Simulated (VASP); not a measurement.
# YbGe (Fm-3m) in VASP: single point with PBE

Aim: the single point of YbGe with PBE.

All numbers are computed with VASP 6.6.1; they aren't measurements. Logs are shortened: lines on timing, memory, paths and dates and some standing lists are left out, and cuts for length are marked.

### Step 1. The cell of the first run

It takes space group Fm-3m (No. 225, cubic). The conventional cell has a = 5.585 Å, b = 5.585 Å, c = 5.585 Å, α = 90.00°, β = 90.00°, γ = 90.00°. Within 3.7 Å of Yb (site symmetry m-3m) lie 6 Ge at 2.79 Å. Within 3.7 Å of Ge (site symmetry m-3m) lie 6 Yb at 2.79 Å.

### Step 2. Single point, PBE

INCAR

```
ALGO = Normal ; EDIFF = 1E-6
ENCUT = 600 ; GGA = PE
GGA_COMPAT = False ; ISIF = 2
ISMEAR = -1 ; LASPH = True
LCHARG = False ; LMAXMIX = 6
LREAL = False ; LWAVE = False
NBANDS = 26 ; NELM = 200
PREC = Accurate ; SIGMA = 0.1
```

KPOINTS

```
k-points
0
Gamma
  7 7 7
```

POSCAR

```
YbGe
1.0
    0.0000000000      2.7922810000      2.7922810000
    2.7922810000      0.0000000000      2.7922810000
    2.7922810000      2.7922810000      0.0000000000
Yb Ge
1 1
Direct
    0.0000000000      0.0000000000      0.0000000000
    0.5000000000      0.5000000000      0.5000000000
```

Potentials or basis: VASP PAW PBE potentials, release 64 (Yb, Ge_d).

Run with:

```
$ cat potpaw_PBE.64/Yb/POTCAR potpaw_PBE.64/Ge_d/POTCAR > POTCAR
$ mpirun -np 1 vasp_std > vasp.out
```

OUTCAR:

```text
EDIFF = 1E-6
   ENCUT = 600
   GGA = PE
   ISIF = 2
   ISMEAR = -1
   LASPH = True
   LREAL = False
   NELM = 200
   PREC = Accurate

 ion  position               nearest neighbor table
   1  0.000  0.000  0.000-   2 2.79   2 2.79   2 2.79   2 2.79   2 2.79   2 2.79
   2  0.500  0.500  0.500-   1 2.79   1 2.79   1 2.79   1 2.79   1 2.79   1 2.79

  LATTYP: Found a face centered cubic cell.
 ALAT       =     5.5845620000

  Lattice vectors:

 A1 = (   0.0000000000,   2.7922810000,   2.7922810000)
 A2 = (   2.7922810000,   0.0000000000,   2.7922810000)
 A3 = (   2.7922810000,   2.7922810000,   0.0000000000)

Analysis of symmetry for initial positions (statically):
=====================================================================
 Subroutine PRICEL returns:
 Original cell was already a primitive cell.

 Routine SETGRP: Setting up the symmetry group for a
 face centered cubic supercell.

 Subroutine GETGRP returns: Found 48 space group operations
 (whereof 48 operations were pure point group operations)
 out of a pool of 48 trial point group operations.

The static configuration has the point symmetry O_h .

Analysis of symmetry for dynamics (positions and initial velocities):
=====================================================================
 Subroutine PRICEL returns:
 Original cell was already a primitive cell.

 Routine SETGRP: Setting up the symmetry group for a
 face centered cubic supercell.

 Subroutine GETGRP returns: Found 48 space group operations
 (whereof 48 operations were pure point group operations)
 out of a pool of 48 trial point group operations.

The dynamic configuration has the point symmetry O_h .

 Subroutine INISYM returns: Found 48 space group operations
 (whereof 48 operations are pure point group operations),
 and found     1 'primitive' translations

----------------------------------------------------------------------------------------

                                     Primitive cell

  volume of cell :      43.5419

  direct lattice vectors                    reciprocal lattice vectors
     0.000000000  2.792281000  2.792281000    -0.179065073  0.179065073  0.179065073
     2.792281000  0.000000000  2.792281000     0.179065073 -0.179065073  0.179065073
     2.792281000  2.792281000  0.000000000     0.179065073  0.179065073 -0.179065073

  length of vectors
     3.948881660  3.948881660  3.948881660     0.310149804  0.310149804  0.310149804

[... 69 lines left out ...]
   ISPIN  =      1    spin polarized calculation?
   LNONCOLLINEAR =      F non collinear calculations
   LSORBIT =      F    spin-orbit coupling
   LASPH  =      T    aspherical Exc in radial PAW
   ENCUT  =  600.0 eV  44.10 Ry    6.64 a.u.   7.89  7.89  7.89*2*pi/ulx,y,z
   NELM   =    200;   NELMIN=  2; NELMDL= -5     # of ELM steps
   EDIFF  = 0.1E-05   stopping-criterion for ELM
   LREAL  =      F    real-space projection
   EDIFFG = 0.1E-04   stopping-criterion for IOM
   NSW    =      0    number of steps for IOM
   IBRION =     -1    ionic relax: 0-MD 1-quasi-New 2-CG
   NFREE  =      0    steps in history (QN), initial steepest desc. (CG)
   ISIF   =      2    stress and relaxation
   ISYM   =      2    0-nonsym 1-usesym 2-fastsym
   POTIM  = 0.5000    time-step for ionic-motion
   TEBEG  =    0.0;   TEEND  =   0.0 temperature during run
   PSTRESS=    0.0 pullay stress
   NELECT =      38.0000    total number of electrons
   NUPDOWN=      -1.0000    fix difference up-down
   EMIN   =  10.00;   EMAX   =-10.00  energy-range for DOS
   EFERMI =   0.00;   METHOD = LEGACY
   ISMEAR =    -1;   SIGMA  =   0.10  broadening in eV -4-tet -1-fermi 0-gaus
   EFERMI_NEDOS =   21; number of points for ismear=-14 and -15
   IALGO  =     38    algorithm
   IMIX   =      4    mixing-type and parameters
     AMIX     =   0.40;   BMIX     =  1.00
     AMIX_MAG =   1.60;   BMIX_MAG =  1.00
  volume/ion in A,a.u.               =      21.77       146.92
  Fermi-wavevector in a.u.,A,eV,Ry     =   1.564469  2.956417 33.301112  2.447563
  Thomas-Fermi vector in A             =   2.667088
   LORBIT       =      0    0 simple, 1 ext, 2 COOP (PROOUT), +10 PAW based schemes
   GGA     = PE    functional components
   LHFCALC =     F    Hartree Fock is set to
   AEXX    =    0.0000 exact exchange contribution
   IVDW    =     0    specifies the selected vdW correction
   LEPSILON=     F    determine dielectric tensor
   LRPA    =     F    only Hartree local field effects (RPA)
 non-spin polarized calculation
  energy-cutoff  :      600.00
  volume of cell :       43.54
 maximum number of plane-waves:      1468
   NGX = 15   NGY = 15   NGZ = 15

 number of electron      37.9999986 magnetization

 Free energy of the ion-electron system (eV)
  ---------------------------------------------------
  ext. energy  EPLUGINS =         0.00000000
  ---------------------------------------------------
  free energy    TOTEN  =        -8.60407483 eV

  energy without entropy =       -8.46931594  energy(sigma->0) =       -8.53669539

 E-fermi :   3.5404     XC(G=0): -11.1879

 val. band max:        3.5005586284   @ k =  -0.2857   0.1429   0.0000
 cond. band min:       3.6562271217   @ k =  -0.4286   0.4286   0.1429
 fundamental gap:      0.1556684933
 Fermi energy:         3.5404469826

 k-point     1 :       0.0000    0.0000    0.0000
  band No.  band energies     occupation
      1     -47.5969      2.00000
      2     -19.9879      2.00000
      3     -19.9879      2.00000
      4     -19.9562      2.00000
      5     -19.9562      2.00000
      6     -19.9562      2.00000
[... 569 lines left out ...]
     25      11.3516      0.00000
     26      13.9496      0.00000

------------------------ aborting loop because EDIFF is reached ----------------------------------------

  FORCE on cell =-STRESS in cart. coord.  units (eV):
  Direction    XX          YY          ZZ          XY          YZ          ZX
  --------------------------------------------------------------------------------------
  -------------------------------------------------------------------------------------
  Total        2.2811844      2.2811844      2.2811844      0.0000000     -0.0000000     -0.0000000
  in kB       83.9389650     83.9389650     83.9389650      0.0000000     -0.0000000     -0.0000000
  external PRESSURE =      83.9389650 kB  Pullay stress =       0.0000000 kB

 VOLUME and BASIS-vectors are now :
 -----------------------------------------------------------------------------
  energy-cutoff  :      600.00
  volume of cell :       43.54
      direct lattice vectors                 reciprocal lattice vectors
     0.000000000  2.792281000  2.792281000    -0.179065073  0.179065073  0.179065073
     2.792281000  0.000000000  2.792281000     0.179065073 -0.179065073  0.179065073
     2.792281000  2.792281000  0.000000000     0.179065073  0.179065073 -0.179065073

 POSITION                                       TOTAL-FORCE (eV/Angst)
 -----------------------------------------------------------------------------------
      0.00000      0.00000      0.00000        -0.000000      0.000000      0.000000
      2.79228      2.79228      2.79228         0.000000     -0.000000     -0.000000
 -----------------------------------------------------------------------------------
    total drift:                                0.000000     -0.000000     -0.000000

  FREE ENERGIE OF THE ION-ELECTRON SYSTEM (eV)
  ---------------------------------------------------
  free  energy   TOTEN  =        -8.6040748315 eV

  energy  without entropy=       -8.4693159396  energy(sigma->0) =       -8.53669539
```

It took 94 s on 1 thread of Intel Xeon (Emerald Rapids), shared host; peak memory 0.2 GiB.

Results:

| Property | Result |
| --- | --- |
| Free energy | -8.6041 eV |
| Pressure | 8.4 GPa |
| Band gap on the k mesh | zero (bands 19 and 20 overlap by 3.10 eV) |

Caveat: the cell stands under pressure; spin-orbit coupling is left out, which moves the levels of the heavy elements.

The gap in the log of VASP goes by the Fermi energy; the results here count the filled bands.